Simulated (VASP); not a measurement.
# Al2O3: single point with PBE

The system is Al2O3.

```
CELL_PARAMETERS angstrom
4.61378 0.00000 0.00000
0.00000 9.56328 0.00000
0.00000 0.00000 3.11986
ATOMIC_POSITIONS crystal
Al 0.98298 0.82457 0.00000
Al 0.01702 0.17543 0.00000
Al 0.48297 0.67543 0.50000
Al 0.51702 0.32457 0.50000
O 0.50000 0.50000 0.50000
O 0.12363 0.75305 0.50000
O 0.37637 0.25305 0.00000
O 0.62364 0.74695 0.00000
O 0.00000 0.00000 0.00000
O 0.87636 0.24695 0.50000
```

```yaml
Program: VASP 6.6.1
Task: single point
Functional: PBE
Potentials_or_basis: VASP PAW PBE potentials, release 64 (Al, O)
Cutoff: 520 eV
k_mesh: 10 × 5 × 15
Occupations: fermi-dirac, width 0.05 eV
Spin: no spin polarisation
Dipole_correction: no
Further_INCAR_settings: ALGO = Normal; EDIFF = 1e-06; NBANDS = 35
```

```json
{
 "Pressure": "-0.1 GPa",
 "Largest force": "0.191 eV/Å",
 "Band gap on the k mesh": "3.51 eV"
}
```

Forces on the atoms (eV/Å):
```
Al  -0.054 -0.053  0.000
Al   0.054  0.053  0.000
Al  -0.054  0.053  0.000
Al   0.054 -0.053  0.000
O    0.000  0.000  0.000
O    0.157 -0.108  0.000
O   -0.157 -0.108  0.000
O    0.157  0.108  0.000
O    0.000  0.000  0.000
O   -0.157  0.108  0.000
```

Stress tensor (GPa, compression positive):
```
 1.15  0.00  0.00
 0.00  1.81  0.00
 0.00  0.00 -3.13
```

Levels at points of the mesh, in eV from the valence-band top:
| k point | band 20 | band 21 | band 22 | band 23 | band 24 | band 25 | band 26 | band 27 | band 28 | band 29 |
| --- | --- | --- | --- | --- | --- | --- | --- | --- | --- | --- |
| (0.00, 0.00, 0.00) | -1.31 | -1.04 | -0.53 | -0.06 | 0.00 | 3.51 | 5.05 | 6.14 | 6.88 | 7.06 |
| (0.50, 0.00, 0.00) | -2.27 | -0.88 | -0.88 | -0.02 | -0.02 | 6.00 | 6.00 | 6.52 | 6.52 | 7.93 |

Run time: 5.6 min on 1 thread of AMD EPYC 9R45 96-Core Processor (Zen 5) (shared host), peak memory 0.54 GiB.

A k mesh can miss the band edges.
